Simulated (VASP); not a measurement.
# Cu4H: single point with PBEsol

Crystal: Cu4H.

```
Cu H
1.0
     0.00000    3.61500    3.61500
     3.61500    0.00000    3.61500
     1.80750    1.80750    0.00000
Cu H
4 1
Cartesian
  0.0000 0.0000 0.0000
  1.8075 0.0000 1.8075
  0.0000 1.8075 1.8075
  1.8075 1.8075 3.6150
  1.8075 1.8075 1.8075
```

- Program: VASP 6.6.1
- Task: single point
- Functional: PBEsol
- Potentials or basis: VASP PAW PBE potentials, release 64 (Cu, H)
- Cutoff: 520 eV
- k mesh: 3 × 3 × 5
- Occupations: fermi-dirac, width 0.1 eV
- Spin: no spin polarisation

* Pressure: 4.3 GPa
* Largest force: 0.782 eV/Å
* Band gap on the k mesh: zero (an odd number of electrons rules out a gap without spin polarisation)

Forces in eV/Å, atoms in the order of the input:
```
Cu   0.000  0.000 -0.473
Cu   0.553 -0.553  0.000
Cu  -0.553  0.553  0.000
Cu   0.000  0.000  0.473
H    0.000  0.000  0.000
```

Stress tensor (GPa, compression positive):
```
 4.07 -2.38  0.00
-2.38  4.07  0.00
 0.00  0.00  4.63
```

Levels at points of the mesh, in eV from the Fermi level:
| k point | band 20 | band 21 | band 22 | band 23 | band 24 | band 25 | band 26 | band 27 |
| --- | --- | --- | --- | --- | --- | --- | --- | --- |
| (0.00, 0.00, 0.00) | -1.87 | -1.80 | -1.79 | -1.31 | 0.74 | 3.04 | 3.35 | 5.73 |

It took 35 s on 1 thread of Intel(R) Xeon(R) Processor (Emerald Rapids) (shared host), peak memory 0.18 GiB.

Caveat: the k points lie up to 0.60 Å⁻¹ apart, too coarse for converged energies and pressures of a metal; the PAW data sets were made with another functional, which shifts forces and pressure a little.
